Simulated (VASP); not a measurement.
Wanted: the native input for a VASP 6.6.1 run.

```yaml
Task: single point
Functional: PBE
Potentials_or_basis: VASP PAW PBE potentials, release 64 (Hf_pv)
Cutoff: 520 eV
k_mesh: 16 × 16 × 16
Occupations: fermi-dirac, width 0.08 eV
Spin: no spin polarisation
Dipole_correction: no
Further_INCAR_settings: ALGO = Normal; EDIFF = 1e-07; NBANDS = 11
```

The structure of Hf lies in POSCAR:

```
Hf
1.0
   -1.8101717303      1.8101717303      1.7026548810
    1.8101717303     -1.8101717303      1.7026548810
    1.8101717303      1.8101717303     -1.7026548810
Hf
1
Direct
    0.0000000000      0.0000000000      0.0000000000
```

This cell differs from its parent crystal: z stretched by -4 % at fixed volume.

The input as run:

INCAR

```
SYSTEM = Hf
ALGO = Normal
EDIFF = 1E-7
ENCUT = 520
GGA = PE
ISIF = 2
ISMEAR = -1
LASPH = .TRUE.
LCHARG = .FALSE.
LREAL = .FALSE.
LWAVE = .FALSE.
NBANDS = 11
NELM = 60
PREC = Accurate
SIGMA = 0.08
```

KPOINTS

```
k-points
0
G
  16 16 16
  0 0 0
```

Potentials or basis: VASP PAW PBE potentials, release 64 (Hf_pv).

The run is started by

```bash
$ cat potpaw_PBE.64/Hf_pv/POTCAR > POTCAR
$ mpirun -np 1 vasp_std > vasp.out
```

It gave:

```
Pressure               : -0.2 GPa
Band gap on the k mesh : zero (band 5 reaches 5.99 eV, above the bottom of band 6 at 3.85 eV)
```

Caveat: spin-orbit coupling is left out, which moves the levels of the heavy elements.

Wall time 78 s on 1 thread of Intel Xeon 6975P-C (shared host), peak memory 0.21 GiB.
